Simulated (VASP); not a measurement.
# CdS (P6_3mc) in VASP: a series of runs

The runs below take CdS through single point, with r2SCAN.

All numbers are computed with VASP 6.6.1; they aren't measurements. Logs are shortened: lines on timing, memory, paths and dates and some standing lists are left out, and cuts for length are marked.

**1. The cell of the first run**

The structure is hexagonal, space group P6_3mc (No. 186). The conventional cell has a = 4.165 Å, b = 4.165 Å, c = 6.767 Å, α = 90.00°, β = 90.00°, γ = 120.00°. Within 3.4 Å of Cd (site symmetry 3m) lie 4 S at 2.54 to 2.55 Å. Within 3.4 Å of S (site symmetry 3m) lie 4 Cd at 2.54 to 2.55 Å.

**2. Single point, r2SCAN**

Contents of POSCAR:

```
CdS
1.0
    4.1650258555      0.0000000000      0.0000000000
   -2.0825129277      3.6070181983      0.0000000000
    0.0000000000      0.0000000000      6.7672582447
Cd S
2 2
Direct
    0.3333333333      0.6666666667      0.0000440108
    0.6666666667      0.3333333333      0.5000440108
    0.3333333333      0.6666666667      0.3769559892
    0.6666666667      0.3333333333      0.8769559892
```

Contents of INCAR.step1:

```
PREC = Accurate
ENCUT = 550
ISMEAR = 0
SIGMA = 0.02
LREAL = F
LASPH = T
NELM = 120
NBANDS = 26
GGA = PE
ALGO = Normal
EDIFF = 1E-5
LWAVE = T
LCHARG = F
GGA_COMPAT = F
```

Contents of INCAR.step2:

```
PREC = Accurate
ENCUT = 550
EDIFF = 1E-6
ISMEAR = 0
SIGMA = 0.02
LREAL = F
LASPH = T
NELM = 120
ALGO = Normal
ISIF = 2
LWAVE = F
LCHARG = F
METAGGA = R2SCAN
LMIXTAU = T
NBANDS = 26
ISTART = 1
GGA_COMPAT = F
```

Contents of KPOINTS:

```
Automatic mesh
0
Gamma
  6 6 4
```

Potentials or basis: VASP PAW PBE potentials, release 64 (Cd, S).

On the command line:

```
$ cat potpaw_PBE.64/Cd/POTCAR potpaw_PBE.64/S/POTCAR > POTCAR
$ cp INCAR.step1 INCAR
$ mpirun -np 1 vasp_std > vasp.out
$ cp INCAR.step2 INCAR
$ mpirun -np 1 vasp_std > vasp.out
```

OUTCAR:

```text
PREC = Accurate
   ENCUT = 550
   EDIFF = 1E-6
   ISMEAR = 0
   LREAL = F
   LASPH = T
   NELM = 120
   ISIF = 2
   METAGGA = R2SCAN
   ISTART = 1

 ion  position               nearest neighbor table
   1  0.333  0.667  0.000-   4 2.54   4 2.54   4 2.54   3 2.55
   2  0.667  0.333  0.500-   3 2.54   3 2.54   3 2.54   4 2.55
   3  0.333  0.667  0.377-   2 2.54   2 2.54   2 2.54   1 2.55
   4  0.667  0.333  0.877-   1 2.54   1 2.54   1 2.54   2 2.55

  LATTYP: Found a hexagonal cell.
 ALAT       =     4.1650258555
 C/A-ratio  =     1.6247818092

  Lattice vectors:

 A1 = (   4.1650258555,   0.0000000000,   0.0000000000)
 A2 = (  -2.0825129277,   3.6070181983,   0.0000000000)
 A3 = (   0.0000000000,   0.0000000000,   6.7672582447)

Analysis of symmetry for initial positions (statically):
=====================================================================
 Subroutine PRICEL returns:
 Original cell was already a primitive cell.

 Routine SETGRP: Setting up the symmetry group for a
 hexagonal supercell.

 Subroutine GETGRP returns: Found 12 space group operations
 (whereof  6 operations were pure point group operations)
 out of a pool of 24 trial point group operations.

The static configuration has the point symmetry C_3v.
 The point group associated with its full space group is C_6v.

Analysis of symmetry for dynamics (positions and initial velocities):
=====================================================================
 Subroutine PRICEL returns:
 Original cell was already a primitive cell.

 Routine SETGRP: Setting up the symmetry group for a
 hexagonal supercell.

 Subroutine GETGRP returns: Found 12 space group operations
 (whereof  6 operations were pure point group operations)
 out of a pool of 24 trial point group operations.

The dynamic configuration has the point symmetry C_3v.
 The point group associated with its full space group is C_6v.

 Subroutine INISYM returns: Found 12 space group operations
 (whereof  6 operations are pure point group operations),
 and found     1 'primitive' translations

----------------------------------------------------------------------------------------

                                     Primitive cell

  volume of cell :     101.6667

  direct lattice vectors                    reciprocal lattice vectors
     4.165025855  0.000000000  0.000000000     0.240094548  0.138618652  0.000000000
    -2.082512928  3.607018198  0.000000000     0.000000000  0.277237304  0.000000000
     0.000000000  0.000000000  6.767258245     0.000000000  0.000000000  0.147770332

  length of vectors
     4.165025855  4.165025855  6.767258245     0.277237304  0.277237304  0.147770332

  position of ions in fractional coordinates (direct lattice)
     0.333333333  0.666666667  0.000044011
     0.666666667  0.333333333  0.500044011
     0.333333333  0.666666667  0.376955989
     0.666666667  0.333333333  0.876955989

  ion indices of the primitive-cell ions
   primitive index   ion index
                 1           1
                 2           2
                 3           3
                 4           4

----------------------------------------------------------------------------------------

 KPOINTS: Automatic mesh

Automatic generation of k-mesh.
 Grid dimensions read from file:
 generate k-points for:    6    6    4

 Generating k-lattice:

  Cartesian coordinates                     Fractional coordinates (reciprocal lattice)
     0.040015758  0.023103109  0.000000000     0.166666667  0.000000000  0.000000000
     0.000000000  0.046206217  0.000000000     0.000000000  0.166666667  0.000000000
     0.000000000  0.000000000  0.036942583     0.000000000  0.000000000  0.250000000

  Length of vectors
     0.046206217  0.046206217  0.036942583

  Shift w.r.t. Gamma in fractional coordinates (k-lattice)
     0.000000000  0.000000000  0.000000000

 Subroutine IBZKPT returns following result:
 ===========================================

 Found     21 irreducible k-points:

 Following reciprocal coordinates:
            Coordinates               Weight
  0.000000  0.000000  0.000000      1.000000
  0.166667 -0.000000  0.000000      6.000000
  0.333333 -0.000000  0.000000      6.000000
  0.500000 -0.000000  0.000000      3.000000
  0.166667  0.166667  0.000000      6.000000
  0.333333  0.166667  0.000000     12.000000
[... 13 lines left out ...]
  0.333333  0.166667  0.500000     12.000000
  0.333333  0.333333  0.500000      2.000000
   k-points           NKPTS =     21   k-points in BZ     NKDIM =     21   number of bands    NBANDS=     26
   number of dos      NEDOS =    301   number of ions     NIONS =      4
   total plane-waves  NPLWV =  55296
   dimension x,y,z NGX =    32 NGY =   32 NGZ =   54
   dimension x,y,z NGXF=    64 NGYF=   64 NGZF=  108
   ions per type =               2   2
   NGX,Y,Z   is equivalent  to a cutoff of  12.77, 12.77, 13.27 a.u.
   NGXF,Y,Z  is equivalent  to a cutoff of  25.55, 25.55, 26.53 a.u.
 SYSTEM =  unknown system
   PREC   = accura    normal or accurate (medium, high low for compatibility)
   ISTART =      1    job   : 0-new  1-cont  2-samecut
   ICHARG =      0    charge: 1-file 2-atom 10-const
   ISPIN  =      1    spin polarized calculation?
   LNONCOLLINEAR =      F non collinear calculations
   LSORBIT =      F    spin-orbit coupling
   LASPH  =      T    aspherical Exc in radial PAW
   ENCUT  =  550.0 eV  40.42 Ry    6.36 a.u.   7.96  7.96 12.94*2*pi/ulx,y,z
   NELM   =    120;   NELMIN=  2; NELMDL=  0     # of ELM steps
   EDIFF  = 0.1E-05   stopping-criterion for ELM
   LREAL  =      F    real-space projection
   EDIFFG = 0.1E-04   stopping-criterion for IOM
   NSW    =      0    number of steps for IOM
   IBRION =     -1    ionic relax: 0-MD 1-quasi-New 2-CG
   NFREE  =      0    steps in history (QN), initial steepest desc. (CG)
   ISIF   =      2    stress and relaxation
   ISYM   =      2    0-nonsym 1-usesym 2-fastsym
   POTIM  = 0.5000    time-step for ionic-motion
   TEBEG  =    0.0;   TEEND  =   0.0 temperature during run
   PSTRESS=    0.0 pullay stress
   NELECT =      36.0000    total number of electrons
   NUPDOWN=      -1.0000    fix difference up-down
   EMIN   =  10.00;   EMAX   =-10.00  energy-range for DOS
   EFERMI =   0.00;   METHOD = LEGACY
   ISMEAR =     0;   SIGMA  =   0.02  broadening in eV -4-tet -1-fermi 0-gaus
   EFERMI_NEDOS =   21; number of points for ismear=-14 and -15
   IALGO  =     38    algorithm
   IMIX   =      4    mixing-type and parameters
     AMIX     =   0.40;   BMIX     =  1.00
     AMIX_MAG =   1.60;   BMIX_MAG =  1.00
  volume/ion in A,a.u.               =      25.42       171.52
  Fermi-wavevector in a.u.,A,eV,Ry     =   1.158198  2.188676 18.251156  1.341422
  Thomas-Fermi vector in A             =   2.294802
   LORBIT       =      0    0 simple, 1 ext, 2 COOP (PROOUT), +10 PAW based schemes
   METAGGA = R2SCAN    functional components
   LHFCALC =     F    Hartree Fock is set to
   AEXX    =    0.0000 exact exchange contribution
   IVDW    =     0    specifies the selected vdW correction
   LEPSILON=     F    determine dielectric tensor
   LRPA    =     F    only Hartree local field effects (RPA)
 non-spin polarized calculation
 Gauss-broadening in eV      SIGMA  =   0.02
  energy-cutoff  :      550.00
  volume of cell :      101.67
 maximum number of plane-waves:      3012
 NGX is ok and might be reduce to    32

 number of electron      36.0000006 magnetization

 Free energy of the ion-electron system (eV)
  ---------------------------------------------------
  ext. energy  EPLUGINS =         0.00000000
  ---------------------------------------------------
  free energy    TOTEN  =       -59.38097574 eV

  energy without entropy =      -59.38097574  energy(sigma->0) =      -59.38097574

 E-fermi :   0.9726     XC(G=0):  -9.6068

 val. band max:        0.8412577078   @ k =   0.0000   0.0000   0.0000
 cond. band min:       2.4665768727   @ k =   0.0000   0.0000   0.0000
 fundamental gap:      1.6253191650
 Fermi energy:         0.9726401422

 k-point     1 :       0.0000    0.0000    0.0000
  band No.  band energies     occupation
      1     -11.8848      2.00000
      2     -11.4714      2.00000
      3      -7.0184      2.00000
      4      -7.0132      2.00000
      5      -7.0132      2.00000
      6      -6.9270      2.00000
[... 18 lines left out ...]
     25       8.9613      0.00000
     26       8.9613      0.00000

 k-point     2 :       0.1667   -0.0000    0.0000
  band No.  band energies     occupation
      1     -11.7940      2.00000
      2     -11.4324      2.00000
      3      -6.9878      2.00000
      4      -6.9758      2.00000
      5      -6.9357      2.00000
      6      -6.8779      2.00000
[... 18 lines left out ...]
     25       8.8704      0.00000
     26       9.5480      0.00000

 k-point     3 :       0.3333   -0.0000    0.0000
  band No.  band energies     occupation
      1     -11.5977      2.00000
      2     -11.3673      2.00000
      3      -6.9331      2.00000
      4      -6.9168      2.00000
      5      -6.7874      2.00000
      6      -6.7668      2.00000
[... 18 lines left out ...]
     25       9.5953      0.00000
     26      10.2672      0.00000

 k-point     4 :       0.5000   -0.0000    0.0000
  band No.  band energies     occupation
      1     -11.4817      2.00000
      2     -11.3523      2.00000
      3      -6.9160      2.00000
      4      -6.8977      2.00000
      5      -6.7163      2.00000
      6      -6.7004      2.00000
[... 18 lines left out ...]
     25       9.6978      0.00000
     26      11.5724      0.00000

 k-point     5 :       0.1667    0.1667    0.0000
  band No.  band energies     occupation
      1     -11.6497      2.00000
      2     -11.3812      2.00000
      3      -6.9396      2.00000
      4      -6.9307      2.00000
      5      -6.8154      2.00000
      6      -6.8130      2.00000
[... 18 lines left out ...]
     25       9.4647      0.00000
     26       9.9694      0.00000

 k-point     6 :       0.3333    0.1667    0.0000
  band No.  band energies     occupation
      1     -11.4832      2.00000
      2     -11.3527      2.00000
      3      -6.9263      2.00000
      4      -6.8713      2.00000
      5      -6.7382      2.00000
      6      -6.7228      2.00000
[... 340 lines left out ...]
 k-point    18 :       0.5000   -0.0000    0.5000
  band No.  band energies     occupation
      1     -11.4074      2.00000
      2     -11.4074      2.00000
      3      -6.8782      2.00000
      4      -6.8782      2.00000
      5      -6.8029      2.00000
      6      -6.8029      2.00000
[... 18 lines left out ...]
     25       9.7868      0.00000
     26       9.7868      0.00000

 k-point    19 :       0.1667    0.1667    0.5000
  band No.  band energies     occupation
      1     -11.5075      2.00000
      2     -11.5075      2.00000
      3      -6.8864      2.00000
      4      -6.8864      2.00000
      5      -6.8591      2.00000
      6      -6.8591      2.00000
[... 18 lines left out ...]
     25       9.3531      0.00000
     26       9.3531      0.00000

 k-point    20 :       0.3333    0.1667    0.5000
  band No.  band energies     occupation
      1     -11.4083      2.00000
      2     -11.4083      2.00000
      3      -6.8553      2.00000
      4      -6.8553      2.00000
      5      -6.8107      2.00000
      6      -6.8107      2.00000
[... 18 lines left out ...]
     25       9.8206      0.00000
     26       9.8206      0.00000

 k-point    21 :       0.3333    0.3333    0.5000
  band No.  band energies     occupation
      1     -11.3763      2.00000
      2     -11.3763      2.00000
      3      -6.8256      2.00000
      4      -6.8256      2.00000
      5      -6.8089      2.00000
      6      -6.8089      2.00000
[... 18 lines left out ...]
     25      10.6074      0.00000
     26      10.6074      0.00000

------------------------ aborting loop because EDIFF is reached ----------------------------------------

  FORCE on cell =-STRESS in cart. coord.  units (eV):
  Direction    XX          YY          ZZ          XY          YZ          ZX
  --------------------------------------------------------------------------------------
  -------------------------------------------------------------------------------------
  Total        0.1616959      0.1616959      0.1628371      0.0000000      0.0000000      0.0000000
  in kB        2.5481836      2.5481836      2.5661688      0.0000000      0.0000000      0.0000000
  external PRESSURE =       2.5541787 kB  Pullay stress =       0.0000000 kB

 VOLUME and BASIS-vectors are now :
 -----------------------------------------------------------------------------
  energy-cutoff  :      550.00
  volume of cell :      101.67
      direct lattice vectors                 reciprocal lattice vectors
     4.165025855  0.000000000  0.000000000     0.240094548  0.138618652  0.000000000
    -2.082512928  3.607018198  0.000000000     0.000000000  0.277237304  0.000000000
     0.000000000  0.000000000  6.767258245     0.000000000  0.000000000  0.147770332

 POSITION                                       TOTAL-FORCE (eV/Angst)
 -----------------------------------------------------------------------------------
     -0.00000      2.40468      0.00030        -0.000000      0.000000      0.000240
      2.08251      1.20234      3.38393         0.000000     -0.000000      0.000240
     -0.00000      2.40468      2.55096        -0.000000     -0.000000     -0.000240
      2.08251      1.20234      5.93459         0.000000     -0.000000     -0.000240
 -----------------------------------------------------------------------------------
    total drift:                               -0.000000     -0.000000      0.004389

  FREE ENERGIE OF THE ION-ELECTRON SYSTEM (eV)
  ---------------------------------------------------
  free  energy   TOTEN  =       -59.3809757396 eV

  energy  without entropy=      -59.3809757396  energy(sigma->0) =      -59.38097574
```

It took 3.2 min on 1 thread of Intel Xeon 8481C, shared host; peak memory 0.26 GiB.

What came out:

```yaml
Free_energy: -59.3810 eV
Pressure: 0.3 GPa
Band_gap_on_the_k_mesh: 1.63 eV
```

Levels at points of the mesh, in eV from the valence-band top:
| k point | band 15 | band 16 | band 17 | band 18 | band 19 | band 20 | band 21 | band 22 |
| --- | --- | --- | --- | --- | --- | --- | --- | --- |
| (0.00, 0.00, 0.00) | -0.74 | -0.04 | 0.00 | 0.00 | 1.63 | 3.22 | 6.99 | 6.99 |
| (0.50, 0.00, 0.00) | -2.60 | -1.85 | -1.26 | -0.74 | 4.15 | 4.25 | 5.43 | 6.84 |
| (0.00, 0.00, 0.50) | -0.38 | -0.38 | -0.38 | -0.38 | 3.26 | 3.26 | 6.62 | 6.62 |
| (0.50, 0.00, 0.50) | -1.33 | -1.33 | -1.30 | -1.30 | 3.87 | 3.87 | 5.79 | 5.79 |

Caveat: the PAW data sets were made with another functional, which shifts forces and pressure a little.

**3. Single point, r2SCAN**

POSCAR is that of step 2.

Contents of INCAR.step1:

```
SYSTEM = CdS
PREC = Accurate
ENCUT = 550
ISMEAR = 0
SIGMA = 0.01
LREAL = .FALSE.
LASPH = .TRUE.
NELM = 120
NBANDS = 26
GGA = PE
ALGO = Normal
EDIFF = 1E-5
LWAVE = .TRUE.
LCHARG = .FALSE.
GGA_COMPAT = .FALSE.
```

Contents of INCAR.step2:

```
SYSTEM = CdS
PREC = Accurate
ENCUT = 550
EDIFF = 1E-6
ISMEAR = 0
SIGMA = 0.01
LREAL = .FALSE.
LASPH = .TRUE.
NELM = 120
ALGO = Normal
ISIF = 2
LWAVE = .FALSE.
LCHARG = .FALSE.
METAGGA = R2SCAN
LMIXTAU = .TRUE.
NBANDS = 26
ISTART = 1
GGA_COMPAT = .FALSE.
```

Contents of KPOINTS:

```
regular mesh
0
G
  6 6 4
  0 0 0
```

Potentials or basis: VASP PAW PBE potentials, release 64 (Cd, S).

On the command line:

```
$ cat potpaw_PBE.64/Cd/POTCAR potpaw_PBE.64/S/POTCAR > POTCAR
$ cp INCAR.step1 INCAR
$ mpirun -np 1 vasp_std > vasp.out
$ cp INCAR.step2 INCAR
$ mpirun -np 1 vasp_std > vasp.out
```

It took 2.6 min on 1 thread of Intel Xeon 8481C, shared host; peak memory 0.26 GiB.

The run converged. Its results:

```
Free energy            : -59.3810 eV
Pressure               : 0.3 GPa
Band gap on the k mesh : 1.63 eV
```

Levels at points of the mesh, in eV from the valence-band top:
| k point | band 15 | band 16 | band 17 | band 18 | band 19 | band 20 | band 21 | band 22 |
| --- | --- | --- | --- | --- | --- | --- | --- | --- |
| (0.00, 0.00, 0.00) | -0.74 | -0.04 | 0.00 | 0.00 | 1.63 | 3.22 | 6.99 | 6.99 |
| (0.50, 0.00, 0.00) | -2.60 | -1.85 | -1.26 | -0.74 | 4.15 | 4.25 | 5.43 | 6.84 |
| (0.00, 0.00, 0.50) | -0.38 | -0.38 | -0.38 | -0.38 | 3.26 | 3.26 | 6.62 | 6.62 |
| (0.50, 0.00, 0.50) | -1.33 | -1.33 | -1.30 | -1.30 | 3.87 | 3.87 | 5.79 | 5.79 |

Caveat: the PAW data sets were made with another functional, which shifts forces and pressure a little.
